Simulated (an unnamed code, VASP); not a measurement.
N in VASP and in the unnamed code

File POSCAR:

```
N
1.0
    3.6290016496      0.0000000000      0.0000000000
   -1.8145008248      3.1428076190      0.0000000000
    0.0000000000      0.0000000000      5.8900000000
N
2
Direct
    0.3492426749      0.6984853499      0.2500000000
    0.6666666667      0.3333333333      0.7500000000
```

File INCAR.step1:

```
PREC = Accurate
ENCUT = 520
ISMEAR = 0
SIGMA = 0.05
LREAL = False
LASPH = True
NELM = 150
ISPIN = 2
MAGMOM = 3.2 3.2
NBANDS = 16
GGA = PE
ALGO = Normal
EDIFF = 1E-4
LWAVE = True
LCHARG = False
```

INCAR.step2

```
PREC = Accurate
ENCUT = 520
EDIFF = 1E-6
ISMEAR = 0
SIGMA = 0.05
LREAL = False
LASPH = True
NELM = 150
ALGO = Normal
ISIF = 2
LWAVE = False
LCHARG = False
ISPIN = 2
MAGMOM = 3.2 3.2
LORBIT = 11
METAGGA = R2SCAN
LMIXTAU = True
NBANDS = 16
ISTART = 1
```

The input KPOINTS:

```
regular mesh
0
Gamma
  6 6 4
```

Input for the unnamed code:

```yaml
crystal:
  lattice:
    - [3.6290016496, 0.0, 0.0]
    - [-1.8145008248, 3.142807619, 0.0]
    - [0.0, 0.0, 5.89]
  atoms:
    - { symbol: "N", position: [0.3492426749, 0.6984853499, 0.25], spin: 3.2 }
    - { symbol: "N", position: [0.6666666667, 0.3333333333, 0.75], spin: 3.2 }
basis:
  ecutwfc: 500
kpoints:
  mp_grid: { grid: [6, 6, 4] }
hamiltonian:
  xc: r2scan
scf:
  occupations: { method: gaussian, width: 0.05 }
output:
  forces: true
  stress: true
  eigenvalues: true
  populations: true
magnetization:
  spin_polarized: true
```

Alike in both runs: task single point; functional r2SCAN; k mesh 6 × 6 × 4; occupations gaussian, width 0.05 eV; collinear spin.

|  | VASP | unnamed code |
| --- | --- | --- |
| version | VASP 6.6.1 | unnamed code |
| potentials or method | VASP PAW PBE potentials, release 64 (N) | scalar-relativistic, plane waves, PAW |
| plane-wave cutoff (eV) | 520 | 500 |
| valence electrons in the cell | 10 | 10 |

|  | VASP | unnamed code | unnamed code less VASP |
| --- | --- | --- | --- |
| gap on the k mesh at the Fermi level (eV) | 3.93 | 3.92 | -0.004 |
| least direct gap on the mesh (eV) | 3.93 | 3.92 | -0.004 |
| pressure (GPa) | 0.2 | 0.3 | +0.15 |
| rms of the force components (eV/Å) | 0.003 | 0.003 | -0.0001 |
| net moment per atom (μB) | 3.00 | 3.00 | 0.000 |
| size of the moment on the site where the two differ most (μB) | 1.99 | 2.90 | +0.909 |

VASP's potentials were made for PBE, not for r2SCAN. Site moments also hang on the region over which each program counts them. Atom by atom the forces differ by 0.000 eV/Å (rms over components). The unnamed code's warnings: stability check not made.

Cost of the runs:

|  | VASP | unnamed code |
| --- | --- | --- |
| wall time | not given | 21 s |
| run on | 1 core | 1 thread |
| processor | AMD EPYC 7R13 | Arm Neoverse V1 |
| launch command | `mpirun -np 1 vasp_std > vasp.out` | `dft run input.yaml --threads 1 --pin off --max-ram 2560MiB --backend cpu --events-out ev --progress --plain --runs-dir out` |

Each run was timed once on a host shared with other jobs, which can slow it. A run may also have computed things that aren't shown. The unnamed code was a development build.
